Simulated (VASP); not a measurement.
# BaH4O3 (P2_1) in VASP: electric field gradients with r2SCAN

Aim: the electric field gradients of BaH4O3 with r2SCAN.

All numbers are computed with VASP 6.6.1; they aren't measurements. Logs are shortened: lines on timing, memory, paths and dates and some standing lists are left out, and cuts for length are marked.

## Step 1: The cell of the first run

The structure is monoclinic, space group P2_1 (No. 4). The conventional cell has a = 3.989 Å, b = 7.007 Å, c = 6.388 Å, α = 90.00°, β = 90.80°, γ = 90.00°. Within 3.7 Å of Ba (site symmetry 1) lie 9 O at 2.81 to 3.60 Å and 12 H at 2.89 to 3.59 Å. Within 1.4 Å of H (site symmetry 1) lie 1 O at 1.02 Å. Within 1.4 Å of H (site symmetry 1) lie 1 O at 1.02 Å. H (site symmetry 1) has 1 O at 0.98 Å within 1.3 Å. H (site symmetry 1) has 1 O at 0.98 Å within 1.3 Å. O (site symmetry 1) has 2 H at 1.02 Å within 1.4 Å. O (site symmetry 1) has 1 H at 0.98 Å within 1.3 Å. O (site symmetry 1) has 1 H at 0.98 Å within 1.3 Å.

## Step 2: Electric field gradients, r2SCAN

Input file POSCAR:

```
BaH4O3
1.0
    3.9890300000      0.0000000000      0.0000000000
    0.0000000000      7.0069460000      0.0000000000
   -0.0892600000      0.0000000000      6.3875770000
Ba H O
2 8 6
Direct
    0.9957740000      0.2407550000      0.6557770000
    0.0042260000      0.7407550000      0.3442230000
    0.8044330000      0.1976150000      0.1273200000
    0.2065000000      0.1988000000      0.1273610000
    0.1955670000      0.6976150000      0.8726800000
    0.7935000000      0.6988000000      0.8726390000
    0.5033130000      0.4075860000      0.0092420000
    0.4966870000      0.9075860000      0.9907580000
    0.5199380000      0.5518710000      0.6042470000
    0.4800620000      0.0518710000      0.3957530000
    0.0083660000      0.1480710000      0.2093810000
    0.9916340000      0.6480710000      0.7906190000
    0.5016510000      0.2723990000      0.9686970000
    0.4983490000      0.7723990000      0.0313030000
    0.5052800000      0.4795360000      0.4735200000
    0.4947200000      0.9795360000      0.5264800000
```

Input file INCAR.step1:

```
ALGO = Normal
EDIFF = 1E-4
ENCUT = 520
GGA = PE
ISMEAR = -1
LASPH = True
LCHARG = False
LREAL = Auto
LWAVE = True
NBANDS = 46
NELM = 100
PREC = Accurate
SIGMA = 0.02
```

Input file INCAR.step2:

```
ALGO = Normal
EDIFF = 1E-8
ENCUT = 520
ISIF = 2
ISMEAR = -1
ISTART = 1
LASPH = True
LCHARG = False
LEFG = True
LMIXTAU = True
LREAL = Auto
LWAVE = False
METAGGA = R2SCAN
NBANDS = 46
NELM = 100
PREC = Accurate
SIGMA = 0.02
```

Input file KPOINTS:

```
k-points
0
Gamma
  5 3 3
```

Potentials or basis: VASP PAW PBE potentials, release 64 (Ba_sv, H, O).

The run is started by

```bash
$ cat potpaw_PBE.64/Ba_sv/POTCAR potpaw_PBE.64/H/POTCAR potpaw_PBE.64/O/POTCAR > POTCAR
$ cp INCAR.step1 INCAR
$ mpirun -np 1 vasp_std > vasp.out
$ cp INCAR.step2 INCAR
$ mpirun -np 1 vasp_std > vasp.out
```

OUTCAR:

```text
EDIFF = 1E-8
   ENCUT = 520
   ISIF = 2
   ISMEAR = -1
   ISTART = 1
   LASPH = True
   LREAL = Auto
   METAGGA = R2SCAN
   NELM = 100
   PREC = Accurate

 ion  position               nearest neighbor table
   1  0.996  0.241  0.656-  15 2.81  16 2.83  13 2.83  16 2.84  13 2.84  15 2.89  11 2.93  12 2.98
                             2 4.03   2 4.03
   2  0.004  0.741  0.344-  16 2.81  15 2.83  14 2.83  15 2.84  14 2.84  16 2.89  12 2.93  11 2.98
                             1 4.03   1 4.03
   3  0.804  0.198  0.127-  11 1.02
   4  0.206  0.199  0.127-  11 1.02
   5  0.196  0.698  0.873-  12 1.02
   6  0.794  0.699  0.873-  12 1.02
   7  0.503  0.408  0.009-  13 0.98
   8  0.497  0.908  0.991-  14 0.98
   9  0.520  0.552  0.604-  15 0.98
  10  0.480  0.052  0.396-  16 0.98
  11  0.008  0.148  0.209-   4 1.02   3 1.02   1 2.93   2 2.98
  12  0.992  0.648  0.791-   6 1.02   5 1.02   2 2.93   1 2.98
  13  0.502  0.272  0.969-   7 0.98   1 2.83   1 2.84
  14  0.498  0.772  0.031-   8 0.98   2 2.83   2 2.84
  15  0.505  0.480  0.474-   9 0.98   1 2.81   2 2.83   2 2.84   1 2.89
  16  0.495  0.980  0.526-  10 0.98   2 2.81   1 2.83   1 2.84   2 2.89

  LATTYP: Found a simple monoclinic cell.
 ALAT       =     3.9890300000
 B/A-ratio  =     1.7565538489
 C/A-ratio  =     1.6014421123
 COS(beta)  =    -0.0139726357

  Lattice vectors:

 A1 = (   3.9890300000,   0.0000000000,   0.0000000000)
 A2 = (   0.0000000000,   7.0069460000,   0.0000000000)
 A3 = (  -0.0892600000,   0.0000000000,   6.3875770000)

Analysis of symmetry for initial positions (statically):
=====================================================================
 Subroutine PRICEL returns:
 Original cell was already a primitive cell.

 Routine SETGRP: Setting up the symmetry group for a
 simple monoclinic supercell.

 Subroutine GETGRP returns: Found  2 space group operations
 (whereof  1 operations were pure point group operations)
 out of a pool of  4 trial point group operations.

The static configuration has the point symmetry C_1 .
 The point group associated with its full space group is C_2 .

Analysis of symmetry for dynamics (positions and initial velocities):
=====================================================================
 Subroutine PRICEL returns:
 Original cell was already a primitive cell.

 Routine SETGRP: Setting up the symmetry group for a
 simple monoclinic supercell.

 Subroutine GETGRP returns: Found  2 space group operations
 (whereof  1 operations were pure point group operations)
 out of a pool of  4 trial point group operations.

The dynamic configuration has the point symmetry C_1 .
 The point group associated with its full space group is C_2 .

 Subroutine INISYM returns: Found  2 space group operations
 (whereof  1 operations are pure point group operations),
 and found     1 'primitive' translations

----------------------------------------------------------------------------------------

                                     Primitive cell

  volume of cell :     178.5386

  direct lattice vectors                    reciprocal lattice vectors
     3.989030000  0.000000000  0.000000000     0.250687510  0.000000000  0.003503107
     0.000000000  7.006946000  0.000000000     0.000000000  0.142715528  0.000000000
    -0.089260000  0.000000000  6.387577000     0.000000000  0.000000000  0.156553886

  length of vectors
     3.989030000  7.006946000  6.388200629     0.250711986  0.142715528  0.156553886

  position of ions in fractional coordinates (direct lattice)
     0.995774000  0.240755000  0.655777000
     0.004226000  0.740755000  0.344223000
     0.804433000  0.197615000  0.127320000
     0.206500000  0.198800000  0.127361000
     0.195567000  0.697615000  0.872680000
     0.793500000  0.698800000  0.872639000
[... 8 lines left out ...]
     0.505280000  0.479536000  0.473520000
     0.494720000  0.979536000  0.526480000

  ion indices of the primitive-cell ions
[... 85 lines left out ...]
   NFREE  =      0    steps in history (QN), initial steepest desc. (CG)
   ISIF   =      2    stress and relaxation
   ISYM   =      2    0-nonsym 1-usesym 2-fastsym
   POTIM  = 0.5000    time-step for ionic-motion
   TEBEG  =    0.0;   TEEND  =   0.0 temperature during run
   PSTRESS=    0.0 pullay stress
   NELECT =      64.0000    total number of electrons
   NUPDOWN=      -1.0000    fix difference up-down
   EMIN   =  10.00;   EMAX   =-10.00  energy-range for DOS
   EFERMI =   0.00;   METHOD = LEGACY
   ISMEAR =    -1;   SIGMA  =   0.02  broadening in eV -4-tet -1-fermi 0-gaus
   EFERMI_NEDOS =   21; number of points for ismear=-14 and -15
   IALGO  =     38    algorithm
   IMIX   =      4    mixing-type and parameters
     AMIX     =   0.40;   BMIX     =  1.00
     AMIX_MAG =   1.60;   BMIX_MAG =  1.00
  volume/ion in A,a.u.               =      11.16        75.30
  Fermi-wavevector in a.u.,A,eV,Ry     =   1.162940  2.197638 18.400929  1.352430
  Thomas-Fermi vector in A             =   2.299496
   LORBIT       =      0    0 simple, 1 ext, 2 COOP (PROOUT), +10 PAW based schemes
   METAGGA = R2SCAN    functional components
   LHFCALC =     F    Hartree Fock is set to
   AEXX    =    0.0000 exact exchange contribution
   IVDW    =     0    specifies the selected vdW correction
   LEPSILON=     F    determine dielectric tensor
   LRPA    =     F    only Hartree local field effects (RPA)
 non-spin polarized calculation
  energy-cutoff  :      520.00
  volume of cell :      178.54
 maximum number of plane-waves:      4821
 NGX is ok and might be reduce to    30
   NGX = 15   NGY = 27   NGZ = 23

 number of electron      63.9999999 magnetization

 Free energy of the ion-electron system (eV)
  ---------------------------------------------------
  ext. energy  EPLUGINS =         0.00000000
  ---------------------------------------------------
  free energy    TOTEN  =      -141.71572234 eV

  energy without entropy =     -141.71572234  energy(sigma->0) =     -141.71572234

 E-fermi :  -0.5713     XC(G=0):  -9.2578

 val. band max:       -1.0302032375   @ k =   0.0000   0.0000   0.3333
 cond. band min:       3.6803277886   @ k =   0.0000   0.0000   0.0000
 fundamental gap:      4.7105310262
 Fermi energy:        -0.5713004128

 k-point     1 :       0.0000    0.0000    0.0000
  band No.  band energies     occupation
      1     -26.4930      2.00000
      2     -26.4099      2.00000
      3     -20.7811      2.00000
      4     -20.7322      2.00000
      5     -18.9349      2.00000
      6     -18.9310      2.00000
[... 741 lines left out ...]
     43       8.3022      0.00000
     44       8.6231      0.00000
 [bands above 44 left out]

------------------------ aborting loop because EDIFF is reached ----------------------------------------

  FORCE on cell =-STRESS in cart. coord.  units (eV):
  Direction    XX          YY          ZZ          XY          YZ          ZX
  --------------------------------------------------------------------------------------
  -------------------------------------------------------------------------------------
  Total       -2.4251012     -3.4091711     -2.7157361      0.0000000      0.0000000      0.0421651
  in kB      -21.7624722    -30.5933591    -24.3705832      0.0000000      0.0000000      0.3783829
  external PRESSURE =     -25.5754715 kB  Pullay stress =       0.0000000 kB

 VOLUME and BASIS-vectors are now :
 -----------------------------------------------------------------------------
  energy-cutoff  :      520.00
  volume of cell :      178.54
      direct lattice vectors                 reciprocal lattice vectors
     3.989030000  0.000000000  0.000000000     0.250687510  0.000000000  0.003503107
     0.000000000  7.006946000  0.000000000     0.000000000  0.142715528  0.000000000
    -0.089260000  0.000000000  6.387577000     0.000000000  0.000000000  0.156553886

 POSITION                                       TOTAL-FORCE (eV/Angst)
 -----------------------------------------------------------------------------------
      3.91364      1.68696      4.18883         0.048186      0.071652      0.009250
     -0.01387      5.19043      2.19875        -0.048186      0.071652     -0.009250
      3.19754      1.38468      0.81327         0.343289     -0.177918      0.211522
      0.81237      1.39298      0.81353        -0.248274     -0.141478      0.142678
      0.70223      4.88815      5.57431        -0.343289     -0.177918     -0.211522
      3.08740      4.89645      5.57405         0.248274     -0.141478     -0.142678
[... 8 lines left out ...]
      1.97331      3.36008      3.02465        -0.038245      0.208821      0.393478
      1.92646      6.86356      3.36293         0.038245      0.208821     -0.393478
 -----------------------------------------------------------------------------------
    total drift:                               -0.000000      0.010215     -0.000001

  FREE ENERGIE OF THE ION-ELECTRON SYSTEM (eV)
  ---------------------------------------------------
  free  energy   TOTEN  =      -141.7157223393 eV

  energy  without entropy=     -141.7157223393  energy(sigma->0) =     -141.71572234

 Electric field gradients (V/A^2)
---------------------------------------------------------------------
 ion       V_xx      V_yy      V_zz      V_xy      V_xz      V_yz
---------------------------------------------------------------------
   1     -87.576    61.101    26.475     7.084    -7.302   -59.119
   2     -87.576    61.101    26.475    -7.084    -7.302    59.119
   3      11.455    -8.197    -3.257    -8.352    11.985    -6.562
   4      11.475    -8.203    -3.271     8.912   -12.346    -7.042
   5      11.455    -8.197    -3.257     8.352    11.985     6.562
   6      11.475    -8.203    -3.271    -8.912   -12.346     7.042
[... 8 lines left out ...]
  15     -69.846   -13.622    83.468     5.220     6.324    92.894
  16     -69.846   -13.622    83.468    -5.220     6.324   -92.894
---------------------------------------------------------------------

 Electric field gradients after diagonalization (V/A^2)
 (convention: |V_zz| > |V_xx| > |V_yy|)
----------------------------------------------------------------------
 ion       V_xx      V_yy      V_zz     asymmetry (V_yy - V_xx)/ V_zz
----------------------------------------------------------------------
   1     -88.134   -17.778   105.912       0.664
   2     -88.134   -17.778   105.912       0.664
   3     -12.739    -9.098    21.837       0.167
   4     -13.200    -9.386    22.586       0.169
   5     -12.739    -9.098    21.837       0.167
   6     -13.200    -9.386    22.586       0.169
[... 8 lines left out ...]
  15     -71.220   -68.830   140.050       0.017
  16     -71.220   -68.830   140.050       0.017
----------------------------------------------------------------------

           NMR quadrupolar parameters

 Cq : quadrupolar parameter    Cq=e*Q*V_zz/h
 eta: asymmetry parameters     (V_yy - V_xx)/ V_zz
 Q  : nuclear electric quadrupole moment in mb (millibarn)
----------------------------------------------------------------------
 ion       Cq(MHz)       eta       Q (mb)
----------------------------------------------------------------------
   1       0.256       0.664       1.000
   2       0.256       0.664       1.000
   3       0.053       0.167       1.000
   4       0.055       0.169       1.000
   5       0.053       0.167       1.000
   6       0.055       0.169       1.000
[... 8 lines left out ...]
  15       0.339       0.017       1.000
  16       0.339       0.017       1.000
----------------------------------------------------------------------
```

Wall time 8.7 min (1 thread of Intel Xeon Platinum 8488C (Sapphire Rapids), shared host); peak memory 0.34 GiB.

Results:

* Free energy: -141.7157 eV
* Pressure: -2.6 GPa
* Largest force: 0.604 eV/Å
* Band gap on the k mesh: 4.71 eV, indirect (the least direct gap lies 3.0 meV higher)

Forces in eV/Å, atoms in the order of the input:
```
Ba   0.048  0.072  0.009
Ba  -0.048  0.072 -0.009
H    0.343 -0.178  0.212
H   -0.248 -0.141  0.143
H   -0.343 -0.178 -0.212
H    0.248 -0.141 -0.143
H   -0.001 -0.581 -0.166
H    0.001 -0.581  0.166
H   -0.065 -0.183 -0.272
H    0.065 -0.183  0.272
O   -0.149  0.271 -0.413
O    0.149  0.271  0.413
O    0.021  0.532  0.216
O   -0.021  0.532 -0.216
O   -0.038  0.209  0.393
O    0.038  0.209 -0.393
```

Stress tensor (GPa, compression positive):
```
-2.18  0.00  0.04
 0.00 -3.06  0.00
 0.04  0.00 -2.44
```

Electric field gradients, principal values (V/Å²):
| atom | least | middle | greatest (by size) |
| --- | --- | --- | --- |
| 1 Ba | -17.778 | -88.134 | 105.912 |
| 2 Ba | -17.778 | -88.134 | 105.912 |
| 3 H | -9.098 | -12.739 | 21.837 |
| 4 H | -9.386 | -13.200 | 22.586 |
| 5 H | -9.098 | -12.739 | 21.837 |
| 6 H | -9.386 | -13.200 | 22.586 |
| 7 H | -20.038 | -20.388 | 40.426 |
| 8 H | -20.038 | -20.388 | 40.426 |
| 9 H | -20.735 | -20.982 | 41.717 |
| 10 H | -20.735 | -20.982 | 41.717 |
| 11 O | 8.582 | 99.958 | -108.540 |
| 12 O | 8.582 | 99.958 | -108.540 |
| 13 O | -65.780 | -67.156 | 132.936 |
| 14 O | -65.780 | -67.156 | 132.936 |
| 15 O | -68.830 | -71.220 | 140.050 |
| 16 O | -68.830 | -71.220 | 140.050 |

Caveat: without QUAD_EFG the Cq values of the log hold for a quadrupole moment of 1 mb, not for the nuclei; the PAW data sets were made with another functional, which shifts forces and pressure a little; spin-orbit coupling is left out, which moves the levels of the heavy elements. r2SCAN opens gaps a little over a GGA but as a rule still falls short of measured ones.
